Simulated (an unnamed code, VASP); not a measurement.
## Two plane-wave programs on P

```
P
1.0
     1.65871   -5.14536    0.00000
     1.65871    5.14536    0.00000
     0.00000    0.00000    4.19717
P
4
Direct
  0.10785 0.89215 0.91041
  0.60785 0.39215 0.58959
  0.89215 0.10785 0.08959
  0.39215 0.60785 0.41041
```

Change from the starting cell: mode 11 (443.5 1/cm) frozen in, largest displacement -0.075 Å.

Alike in both runs: task single point; functional PBEsol; k mesh 16 × 16 × 12; occupations gaussian, width 0.15 eV; no spin polarisation.

|  | VASP | unnamed code |
| --- | --- | --- |
| version | VASP 6.6.1 | unnamed code |
| potentials or method | VASP PAW PBE potentials, release 64 (P) | scalar-relativistic, plane waves, PAW |
| plane-wave cutoff (eV) | 520 | 420 |
| valence electrons in the cell | 20 | 20 |

The unnamed code gave:

- gap on the k mesh at the Fermi level (eV): none
- pressure (GPa): 3.0
- traceless stress, the component that is largest in VASP (GPa): -7.07
- rms of the force components (eV/Å): 1.069

Q: Estimate VASP's values.

A: gap on the k mesh at the Fermi level (eV): none; pressure (GPa): 2.9; traceless stress, the component that is largest in VASP (GPa): -7.01; rms of the force components (eV/Å): 1.057.

VASP's potentials were made for PBE, not for PBEsol. Atom by atom the forces differ by 0.016 eV/Å (rms over components). A gap of «none» marks a metal or a gap that the smearing closes.

Cost of the runs:

- unnamed code: 8.6 s of wall time on 2 threads of an AMD EPYC 9R45 (Zen 5), started by `dft run input.yaml --threads 2 --pin off --max-ram 5120MiB --backend cpu --events-out ev --progress --plain --runs-dir out`.

Each time is that of a single run on a shared host, so it is rough. A time includes anything else that the run computed. The unnamed code was a development build. These times show the scale of the cost.
